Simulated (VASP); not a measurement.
# Al3GaN4 (P-4m2) in VASP: further runs

The runs below take Al3GaN4 through single point, relaxation of cell and atoms, with PBE.

All numbers are computed with VASP 6.6.1; they aren't measurements. Logs are shortened: lines on timing, memory, paths and dates and some standing lists are left out, and cuts for length are marked.

## 1. The cell of the first run

It takes space group P-4m2 (No. 115, tetragonal). Conventional cell: a = 3.142 Å, b = 3.142 Å, c = 8.858 Å, α = 90.00°, β = 90.00°, γ = 90.00°. Al (site symmetry 2mm) has 4 N at 1.90 to 1.91 Å within 2.5 Å. Within 2.5 Å of Al (site symmetry -4m2) lie 4 N at 1.91 Å. Within 2.6 Å of Ga (site symmetry -4m2) lie 4 N at 1.96 Å. N (site symmetry 2mm) has 2 Al at 1.90 Å and 2 Ga at 1.96 Å within 2.5 Å. Within 2.5 Å of N (site symmetry 2mm) lie 4 Al at 1.91 Å.

## 2. Single point, PBE

File INCAR:

```
SYSTEM = Al3GaN4
PREC = Accurate
ENCUT = 520
EDIFF = 1E-6
ISMEAR = 0
SIGMA = 0.1
LREAL = .FALSE.
LASPH = .TRUE.
NELM = 100
ALGO = Normal
ISIF = 2
LWAVE = .FALSE.
LCHARG = .FALSE.
GGA = PE
NBANDS = 31
```

File KPOINTS:

```
Automatic mesh
0
G
  6 6 2
  0 0 0
```

File POSCAR:

```
Al3GaN4
1.0
    3.1423586156      0.0000000000      0.0000000000
    0.0000000000      3.1423586156      0.0000000000
    0.0000000000      0.0000000000      8.8577012753
Al Ga N
3 1 4
Direct
    0.5000000000      0.5000000000      0.2541485738
    0.0000000000      0.0000000000      0.5000000000
    0.5000000000      0.5000000000      0.7458514262
    0.0000000000      0.0000000000      0.0000000000
    0.5000000000      0.0000000000      0.1327607983
    0.0000000000      0.5000000000      0.3769685152
    0.5000000000      0.0000000000      0.6230314848
    0.0000000000      0.5000000000      0.8672392017
```

Potentials or basis: VASP PAW PBE potentials, release 64 (Al, Ga_d, N).

Run with:

```sh
> cat potpaw_PBE.64/Al/POTCAR potpaw_PBE.64/Ga_d/POTCAR potpaw_PBE.64/N/POTCAR > POTCAR
> mpirun -np 1 vasp_std > vasp.out
```

OUTCAR:

```text
SYSTEM = Al3GaN4
   PREC = Accurate
   ENCUT = 520
   EDIFF = 1E-6
   ISMEAR = 0
   LREAL = .FALSE.
   LASPH = .TRUE.
   NELM = 100
   ISIF = 2
   GGA = PE

 ion  position               nearest neighbor table
   1  0.500  0.500  0.254-   5 1.90   5 1.90   6 1.91   6 1.91   2 3.11   2 3.11   2 3.11   2 3.11

   2  0.000  0.000  0.500-   6 1.91   7 1.91   6 1.91   7 1.91   1 3.11   3 3.11   1 3.11   1 3.11
                             3 3.11   3 3.11   1 3.11   3 3.11
   3  0.500  0.500  0.746-   8 1.90   8 1.90   7 1.91   7 1.91   2 3.11   2 3.11   2 3.11   2 3.11

   4  0.000  0.000  0.000-   5 1.96   8 1.96   8 1.96   5 1.96
   5  0.500  0.000  0.133-   1 1.90   1 1.90   4 1.96   4 1.96
   6  0.000  0.500  0.377-   1 1.91   1 1.91   2 1.91   2 1.91
   7  0.500  0.000  0.623-   3 1.91   3 1.91   2 1.91   2 1.91
   8  0.000  0.500  0.867-   3 1.90   3 1.90   4 1.96   4 1.96

  LATTYP: Found a simple tetragonal cell.
 ALAT       =     3.1423586156
 C/A-ratio  =     2.8188066223

  Lattice vectors:

 A1 = (   3.1423586156,   0.0000000000,   0.0000000000)
 A2 = (   0.0000000000,   3.1423586156,   0.0000000000)
 A3 = (   0.0000000000,   0.0000000000,   8.8577012753)

Analysis of symmetry for initial positions (statically):
=====================================================================
 Subroutine PRICEL returns:
 Original cell was already a primitive cell.

 Routine SETGRP: Setting up the symmetry group for a
 simple tetragonal supercell.

 Subroutine GETGRP returns: Found  8 space group operations
 (whereof  8 operations were pure point group operations)
 out of a pool of 16 trial point group operations.

The static configuration has the point symmetry D_2d.

Analysis of symmetry for dynamics (positions and initial velocities):
=====================================================================
 Subroutine PRICEL returns:
 Original cell was already a primitive cell.

 Routine SETGRP: Setting up the symmetry group for a
 simple tetragonal supercell.

 Subroutine GETGRP returns: Found  8 space group operations
 (whereof  8 operations were pure point group operations)
 out of a pool of 16 trial point group operations.

The dynamic configuration has the point symmetry D_2d.

 Subroutine INISYM returns: Found  8 space group operations
 (whereof  8 operations are pure point group operations),
 and found     1 'primitive' translations

----------------------------------------------------------------------------------------

                                     Primitive cell

  volume of cell :      87.4646

  direct lattice vectors                    reciprocal lattice vectors
     3.142358616  0.000000000  0.000000000     0.318232297  0.000000000  0.000000000
     0.000000000  3.142358616  0.000000000     0.000000000  0.318232297  0.000000000
     0.000000000  0.000000000  8.857701275     0.000000000  0.000000000  0.112896108

  length of vectors
     3.142358616  3.142358616  8.857701275     0.318232297  0.318232297  0.112896108

  position of ions in fractional coordinates (direct lattice)
     0.500000000  0.500000000  0.254148574
     0.000000000  0.000000000  0.500000000
     0.500000000  0.500000000  0.745851426
     0.000000000  0.000000000  0.000000000
     0.500000000  0.000000000  0.132760798
     0.000000000  0.500000000  0.376968515
     0.500000000  0.000000000  0.623031485
     0.000000000  0.500000000  0.867239202

  ion indices of the primitive-cell ions
   primitive index   ion index
                 1           1
                 2           2
                 3           3
                 4           4
                 5           5
                 6           6
                 7           7
                 8           8

----------------------------------------------------------------------------------------

 KPOINTS: Automatic mesh

Automatic generation of k-mesh.
 Grid dimensions read from file:
 generate k-points for:    6    6    2

 Generating k-lattice:

  Cartesian coordinates                     Fractional coordinates (reciprocal lattice)
     0.053038716  0.000000000  0.000000000     0.166666667  0.000000000  0.000000000
     0.000000000  0.053038716  0.000000000     0.000000000  0.166666667  0.000000000
     0.000000000  0.000000000  0.056448054     0.000000000  0.000000000  0.500000000

  Length of vectors
     0.053038716  0.053038716  0.056448054

  Shift w.r.t. Gamma in fractional coordinates (k-lattice)
     0.000000000  0.000000000  0.000000000

 Subroutine IBZKPT returns following result:
 ===========================================

 Found     20 irreducible k-points:

 Following reciprocal coordinates:
            Coordinates               Weight
  0.000000  0.000000  0.000000      1.000000
  0.166667  0.000000  0.000000      4.000000
  0.333333  0.000000  0.000000      4.000000
  0.500000  0.000000  0.000000      2.000000
  0.166667  0.166667  0.000000      4.000000
  0.333333  0.166667  0.000000      8.000000
[... 12 lines left out ...]
  0.500000  0.333333  0.500000      4.000000
  0.500000  0.500000  0.500000      1.000000
   k-points           NKPTS =     20   k-points in BZ     NKDIM =     20   number of bands    NBANDS=     31
   number of dos      NEDOS =    301   number of ions     NIONS =      8
   total plane-waves  NPLWV =  40320
   dimension x,y,z NGX =    24 NGY =   24 NGZ =   70
   dimension x,y,z NGXF=    48 NGYF=   48 NGZF=  140
   ions per type =               3   1   4
   NGX,Y,Z   is equivalent  to a cutoff of  12.70, 12.70, 13.14 a.u.
   NGXF,Y,Z  is equivalent  to a cutoff of  25.39, 25.39, 26.28 a.u.
 SYSTEM =  Al3GaN4
   PREC   = accura    normal or accurate (medium, high low for compatibility)
   ISTART =      0    job   : 0-new  1-cont  2-samecut
   ICHARG =      2    charge: 1-file 2-atom 10-const
   ISPIN  =      1    spin polarized calculation?
   LNONCOLLINEAR =      F non collinear calculations
   LSORBIT =      F    spin-orbit coupling
   LASPH  =      T    aspherical Exc in radial PAW
   ENCUT  =  520.0 eV  38.22 Ry    6.18 a.u.   5.84  5.84 16.47*2*pi/ulx,y,z
   NELM   =    100;   NELMIN=  2; NELMDL= -5     # of ELM steps
   EDIFF  = 0.1E-05   stopping-criterion for ELM
   LREAL  =      F    real-space projection
   EDIFFG = 0.1E-04   stopping-criterion for IOM
   NSW    =      0    number of steps for IOM
   IBRION =     -1    ionic relax: 0-MD 1-quasi-New 2-CG
   NFREE  =      0    steps in history (QN), initial steepest desc. (CG)
   ISIF   =      2    stress and relaxation
   ISYM   =      2    0-nonsym 1-usesym 2-fastsym
   POTIM  = 0.5000    time-step for ionic-motion
   TEBEG  =    0.0;   TEEND  =   0.0 temperature during run
   PSTRESS=    0.0 pullay stress
   NELECT =      42.0000    total number of electrons
   NUPDOWN=      -1.0000    fix difference up-down
   EMIN   =  10.00;   EMAX   =-10.00  energy-range for DOS
   EFERMI =   0.00;   METHOD = LEGACY
   ISMEAR =     0;   SIGMA  =   0.10  broadening in eV -4-tet -1-fermi 0-gaus
   EFERMI_NEDOS =   21; number of points for ismear=-14 and -15
   IALGO  =     38    algorithm
   IMIX   =      4    mixing-type and parameters
     AMIX     =   0.40;   BMIX     =  1.00
     AMIX_MAG =   1.60;   BMIX_MAG =  1.00
  volume/ion in A,a.u.               =      10.93        73.78
  Fermi-wavevector in a.u.,A,eV,Ry     =   1.281978  2.422586 22.360718  1.643466
  Thomas-Fermi vector in A             =   2.414316
   LORBIT       =      0    0 simple, 1 ext, 2 COOP (PROOUT), +10 PAW based schemes
   GGA     = PE    functional components
   LHFCALC =     F    Hartree Fock is set to
   AEXX    =    0.0000 exact exchange contribution
   IVDW    =     0    specifies the selected vdW correction
   LEPSILON=     F    determine dielectric tensor
   LRPA    =     F    only Hartree local field effects (RPA)
 non-spin polarized calculation
 Gauss-broadening in eV      SIGMA  =   0.10
  energy-cutoff  :      520.00
  volume of cell :       87.46
 maximum number of plane-waves:      2384
 NGX is ok and might be reduce to    24
   NGX = 11   NGY = 11   NGZ = 33

 number of electron      41.9999983 magnetization

 Free energy of the ion-electron system (eV)
  ---------------------------------------------------
  ext. energy  EPLUGINS =         0.00000000
  ---------------------------------------------------
  free energy    TOTEN  =       -56.67151634 eV

  energy without entropy =      -56.67151634  energy(sigma->0) =      -56.67151634

 E-fermi :   6.0517     XC(G=0): -11.0223

 val. band max:        5.6114307992   @ k =   0.0000   0.0000   0.0000
 cond. band min:       8.8277406671   @ k =   0.0000   0.0000   0.0000
 fundamental gap:      3.2163098679
 Fermi energy:         6.0517079210

 k-point     1 :       0.0000    0.0000    0.0000
  band No.  band energies     occupation
      1      -9.5315      2.00000
      2      -8.7681      2.00000
      3      -8.4365      2.00000
      4      -7.6078      2.00000
      5      -7.2242      2.00000
      6      -7.2242      2.00000
[... 23 lines left out ...]
     30      17.1126      0.00000
     31      17.2047      0.00000

 k-point     2 :       0.1667    0.0000    0.0000
  band No.  band energies     occupation
      1      -9.2965      2.00000
      2      -8.6749      2.00000
      3      -8.2906      2.00000
      4      -7.5231      2.00000
      5      -7.2198      2.00000
      6      -7.1803      2.00000
[... 23 lines left out ...]
     30      16.6684      0.00000
     31      16.8350      0.00000

 k-point     3 :       0.3333    0.0000    0.0000
  band No.  band energies     occupation
      1      -8.7577      2.00000
      2      -8.4939      2.00000
      3      -7.9806      2.00000
      4      -7.3652      2.00000
      5      -7.2107      2.00000
      6      -7.1365      2.00000
[... 567 lines left out ...]
     30      16.9230      0.00000
     31      17.3536      0.00000

 k-point    20 :       0.5000    0.5000    0.5000
  band No.  band energies     occupation
      1      -8.2371      2.00000
      2      -8.2371      2.00000
      3      -7.2365      2.00000
      4      -7.0720      2.00000
      5      -7.0591      2.00000
      6      -6.8590      2.00000
[... 23 lines left out ...]
     30      17.5837      0.00000
     31      18.1745      0.00000

------------------------ aborting loop because EDIFF is reached ----------------------------------------

  FORCE on cell =-STRESS in cart. coord.  units (eV):
  Direction    XX          YY          ZZ          XY          YZ          ZX
  --------------------------------------------------------------------------------------
  -------------------------------------------------------------------------------------
  Total       -0.1056513     -0.1056513     -0.0823979      0.0000000      0.0000000      0.0000000
  in kB       -1.9353204     -1.9353204     -1.5093643      0.0000000      0.0000000      0.0000000
  external PRESSURE =      -1.7933350 kB  Pullay stress =       0.0000000 kB

 VOLUME and BASIS-vectors are now :
 -----------------------------------------------------------------------------
  energy-cutoff  :      520.00
  volume of cell :       87.46
      direct lattice vectors                 reciprocal lattice vectors
     3.142358616  0.000000000  0.000000000     0.318232297  0.000000000  0.000000000
     0.000000000  3.142358616  0.000000000     0.000000000  0.318232297  0.000000000
     0.000000000  0.000000000  8.857701275     0.000000000  0.000000000  0.112896108

 POSITION                                       TOTAL-FORCE (eV/Angst)
 -----------------------------------------------------------------------------------
      1.57118      1.57118      2.25117        -0.000000     -0.000000      0.001734
      0.00000      0.00000      4.42885        -0.000000      0.000000      0.000000
      1.57118      1.57118      6.60653        -0.000000      0.000000     -0.001734
      0.00000      0.00000      0.00000        -0.000000     -0.000000      0.000000
      1.57118      0.00000      1.17596        -0.000000     -0.000000      0.030628
      0.00000      1.57118      3.33907         0.000000      0.000000     -0.002890
      1.57118      0.00000      5.51863        -0.000000      0.000000      0.002890
      0.00000      1.57118      7.68175        -0.000000      0.000000     -0.030628
 -----------------------------------------------------------------------------------
    total drift:                                0.000000      0.000000     -0.000000

  FREE ENERGIE OF THE ION-ELECTRON SYSTEM (eV)
  ---------------------------------------------------
  free  energy   TOTEN  =       -56.6715163419 eV

  energy  without entropy=      -56.6715163419  energy(sigma->0) =      -56.67151634
```

Run time: 48 s. Hardware: 1 thread of Intel Xeon 6975P-C, shared host; peak memory 0.21 GiB.

Results:

* Free energy: -56.6715 eV
* Pressure: -0.2 GPa
* Largest force: 0.031 eV/Å
* Band gap on the k mesh: 3.22 eV, direct

Forces on the atoms (eV/Å):
```
Al   0.000  0.000  0.002
Al   0.000  0.000  0.000
Al   0.000  0.000 -0.002
Ga   0.000  0.000  0.000
N    0.000  0.000  0.031
N    0.000  0.000 -0.003
N    0.000  0.000  0.003
N    0.000  0.000 -0.031
```

Levels at points of the mesh, in eV from the valence-band top:
| k point | band 18 | band 19 | band 20 | band 21 | band 22 | band 23 | band 24 | band 25 |
| --- | --- | --- | --- | --- | --- | --- | --- | --- |
| (0.00, 0.00, 0.00) | -1.06 | -0.12 | 0.00 | 0.00 | 3.22 | 3.36 | 5.46 | 5.56 |
| (0.50, 0.00, 0.00) | -0.76 | -0.69 | -0.58 | -0.38 | 5.73 | 6.67 | 7.37 | 7.74 |
| (0.50, 0.50, 0.00) | -2.02 | -2.02 | -2.00 | -2.00 | 3.25 | 3.25 | 6.05 | 6.05 |
| (0.00, 0.00, 0.50) | -0.59 | -0.59 | -0.19 | -0.19 | 3.94 | 4.22 | 4.26 | 4.91 |
| (0.50, 0.00, 0.50) | -0.82 | -0.82 | -0.76 | -0.39 | 6.06 | 7.11 | 7.45 | 7.61 |
| (0.50, 0.50, 0.50) | -2.63 | -2.42 | -2.42 | -2.40 | 4.32 | 4.32 | 4.69 | 4.69 |

## 3. Single point, PBE

This run uses another cell than the first one, of 13.32 Å³/atom, 1.218 times its volume.

File INCAR:

```
  ALGO = Normal
  EDIFF = 1E-7
  ENCUT = 520
  GGA = PE
  ISIF = 2
  ISMEAR = 0
  LASPH = T
  LCHARG = F
  LREAL = F
  LWAVE = F
  NBANDS = 31
  NELM = 80
  PREC = Accurate
  SIGMA = 0.1
```

File KPOINTS:

```
k-points
0
Gamma
  6 6 2
```

File POSCAR:

```
Al3GaN4
1.0
    3.3522266300      0.0000000000      0.0000000000
    0.0000000000      3.3522266300      0.0000000000
    0.0000000000      0.0000000000      9.4815287300
Al Ga N
3 1 4
Direct
    0.5000000000      0.5000000000      0.2500000000
    0.0000000000      0.0000000000      0.5000000000
    0.5000000000      0.5000000000      0.7500000000
    0.0000000000      0.0000000000      0.0000000000
    0.5000000000      0.0000000000      0.1250000000
    0.0000000000      0.5000000000      0.3750000000
    0.5000000000      0.0000000000      0.6250000000
    0.0000000000      0.5000000000      0.8750000000
```

Potentials or basis: VASP PAW PBE potentials, release 64 (Al, Ga_d, N).

Run with:

```sh
> cat potpaw_PBE.64/Al/POTCAR potpaw_PBE.64/Ga_d/POTCAR potpaw_PBE.64/N/POTCAR > POTCAR
> mpirun -np 1 vasp_std > vasp.out
```

Run time: 80 s. Hardware: 1 thread of Intel Xeon 6975P-C, shared host; peak memory 0.25 GiB.

The run converged. Its results:

| Item | Value |
| --- | --- |
| Free energy | -54.8527 eV |
| Pressure | -24.7 GPa |
| Largest force | 0.906 eV/Å |
| Band gap on the k mesh | 1.78 eV, direct |

Forces on the atoms (eV/Å):
```
Al   0.000  0.000 -0.037
Al   0.000  0.000  0.000
Al   0.000  0.000  0.037
Ga   0.000  0.000  0.000
N    0.000  0.000  0.906
N    0.000  0.000 -0.013
N    0.000  0.000  0.013
N    0.000  0.000 -0.906
```

Stress tensor (GPa, compression positive):
```
-24.67   0.00   0.00
  0.00 -24.67   0.00
  0.00   0.00 -24.80
```

Levels at points of the mesh, in eV from the valence-band top:
```
           k point  band 19  band 20  band 21  band 22  band 23  band 24
(0.00, 0.00, 0.00)    -0.03     0.00     0.00     1.78     3.17     4.49
(0.50, 0.00, 0.00)    -0.57    -0.52    -0.45     4.38     5.13     6.28
(0.50, 0.50, 0.00)    -1.72    -1.72    -1.70     3.13     3.13     5.57
(0.00, 0.00, 0.50)    -0.47    -0.17    -0.17     3.06     3.33     3.65
(0.50, 0.00, 0.50)    -0.65    -0.58    -0.45     4.78     5.74     5.78
(0.50, 0.50, 0.50)    -2.09    -2.06    -2.06     3.97     3.97     4.42
```

## 4. Single point, PBE

File INCAR:

```
SYSTEM = Al3GaN4
ALGO     = Normal         ! electronic algorithm
EDIFF    = 1E-6           ! SCF threshold, eV
ENCUT    = 520            ! plane-wave cutoff, eV
GGA      = PE             ! functional
ISIF     = 2              ! what is computed and relaxed
ISMEAR   = 0              ! smearing method
LASPH    = .TRUE.         ! aspherical terms in the spheres
LCHARG   = .FALSE.        ! write CHGCAR
LREAL    = .FALSE.        ! projectors in reciprocal space
LWAVE    = .FALSE.        ! write WAVECAR
NBANDS   = 31             ! bands
NELM     = 100            ! most SCF steps
PREC     = Accurate       ! precision mode
SIGMA    = 0.02           ! smearing width, eV
```

File KPOINTS:

```
k-points
0
G
  8 8 4
  0 0 0
```

File POSCAR:

```
Al3GaN4
1.0
    3.1420119533      0.0000000000      0.0000000000
    0.0000000000      3.1420119533      0.0000000000
    0.0000000000      0.0000000000      8.8599904805
Al Ga N
3 1 4
Direct
    0.5000000000      0.5000000000      0.2541719219
    0.0000000000      0.0000000000      0.5000000000
    0.5000000000      0.5000000000      0.7458280781
    0.0000000000      0.0000000000      0.0000000000
    0.5000000000      0.0000000000      0.1327891662
    0.0000000000      0.5000000000      0.3769738423
    0.5000000000      0.0000000000      0.6230261577
    0.0000000000      0.5000000000      0.8672108338
```

Run with:

```sh
> cat potpaw_PBE.64/Al/POTCAR potpaw_PBE.64/Ga_d/POTCAR potpaw_PBE.64/N/POTCAR > POTCAR
> mpirun -np 1 vasp_std > vasp.out
```

Wall time 91 s (1 thread of Intel Xeon 6975P-C, shared host); peak memory 0.26 GiB.

It converged, with:

```
Free energy            : -56.6746 eV
Pressure               : -0.2 GPa
Largest force          : 0.025 eV/Å
Band gap on the k mesh : 3.22 eV, direct
```

Forces in eV/Å, atoms in the order of the input:
```
Al   0.000  0.000  0.000
Al   0.000  0.000  0.000
Al   0.000  0.000  0.000
Ga   0.000  0.000  0.000
N    0.000  0.000  0.025
N    0.000  0.000 -0.001
N    0.000  0.000  0.001
N    0.000  0.000 -0.025
```

Levels at points of the mesh, in eV from the valence-band top:
| k point | band 18 | band 19 | band 20 | band 21 | band 22 | band 23 | band 24 | band 25 |
| --- | --- | --- | --- | --- | --- | --- | --- | --- |
| (0.00, 0.00, 0.00) | -1.06 | -0.13 | 0.00 | 0.00 | 3.22 | 3.37 | 5.46 | 5.56 |
| (0.50, 0.00, 0.00) | -0.76 | -0.70 | -0.59 | -0.38 | 5.73 | 6.67 | 7.37 | 7.74 |
| (0.50, 0.50, 0.00) | -2.02 | -2.02 | -2.00 | -2.00 | 3.25 | 3.25 | 6.04 | 6.04 |
| (0.00, 0.00, 0.50) | -0.59 | -0.59 | -0.19 | -0.19 | 3.94 | 4.23 | 4.26 | 4.91 |
| (0.50, 0.00, 0.50) | -0.82 | -0.82 | -0.76 | -0.38 | 6.05 | 7.11 | 7.45 | 7.61 |
| (0.50, 0.50, 0.50) | -2.63 | -2.42 | -2.42 | -2.40 | 4.32 | 4.32 | 4.69 | 4.69 |

A k mesh can miss the band edges. A hybrid or GW would open this gap; PBE tends to underestimate it.

(Part 1 of 2 ends here.)
